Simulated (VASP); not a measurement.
Write the native input for VASP 6.6.1 that does the following.

* Task: relaxation of cell and atoms
* Functional: PBE
* Potentials or basis: VASP PAW PBE potentials, release 64 (Si, Ni)
* Cutoff: 600 eV
* k mesh: 12 × 12 × 12
* Occupations: methfessel-paxton, width 0.1 eV
* Spin: no spin polarisation
* Dipole correction: no
* Further INCAR settings: ALGO = Normal; EDIFF = 1e-07; IBRION = 2; EDIFFG = -0.005; NSW = 80; ISIF = 3

The structure of Si2Ni lies in POSCAR:

```
Si2Ni
1.0
    0.0000000000      2.6931550000      2.6931550000
    2.6931550000      0.0000000000      2.6931550000
    2.6931550000      2.6931550000      0.0000000000
Si Ni
2 1
Direct
    0.2500000000      0.2500000000      0.2500000000
    0.7500000000      0.7500000000      0.7500000000
    0.0000000000      0.0000000000      0.0000000000
```

The input as run:

INCAR

```
SYSTEM = Si2Ni
PREC     = Accurate       ! precision mode
ENCUT    = 600            ! plane-wave cutoff, eV
EDIFF    = 1E-7           ! SCF threshold, eV
ISMEAR   = 1              ! smearing method
SIGMA    = 0.1            ! smearing width, eV
LREAL    = .False.        ! projectors in reciprocal space
LASPH    = .True.         ! aspherical terms in the spheres
NELM     = 120            ! most SCF steps
ALGO     = Normal         ! electronic algorithm
ISIF     = 3              ! what is computed and relaxed
LWAVE    = .False.        ! write WAVECAR
LCHARG   = .False.        ! write CHGCAR
GGA      = PE             ! functional
IBRION   = 2              ! ionic algorithm
NSW      = 80             ! ionic steps
EDIFFG   = -0.005         ! ionic threshold
GGA_COMPAT= .False.      
NELMIN   = 4
```

KPOINTS

```
Automatic mesh
0
Gamma
  12 12 12
  0 0 0
```

Potentials or basis: VASP PAW PBE potentials, release 64 (Si, Ni).

Command:

```sh
$ cat potpaw_PBE.64/Si/POTCAR potpaw_PBE.64/Ni/POTCAR > POTCAR
$ mpirun -np 1 vasp_std > vasp.out
```

It gave:

```
Relaxed volume                        : 13.44 Å³/atom
Relaxed cell                          : a = 3.849 Å, b = 3.849 Å, c = 3.849 Å, α = 60.00°, β = 60.00°, γ = 60.00°
Space group after relaxing (to 0.1 Å) : Fm-3m (No. 225)
Energy gained by relaxing             : 6.1 meV/atom
Ionic steps                           : 3
Pressure after relaxing               : 0.0 GPa
Band gap on the k mesh                : zero (bands 9 and 10 overlap by 2.14 eV)
```

It took 95 s on 1 thread of Intel Xeon 8481C (shared host), peak memory 0.2 GiB.
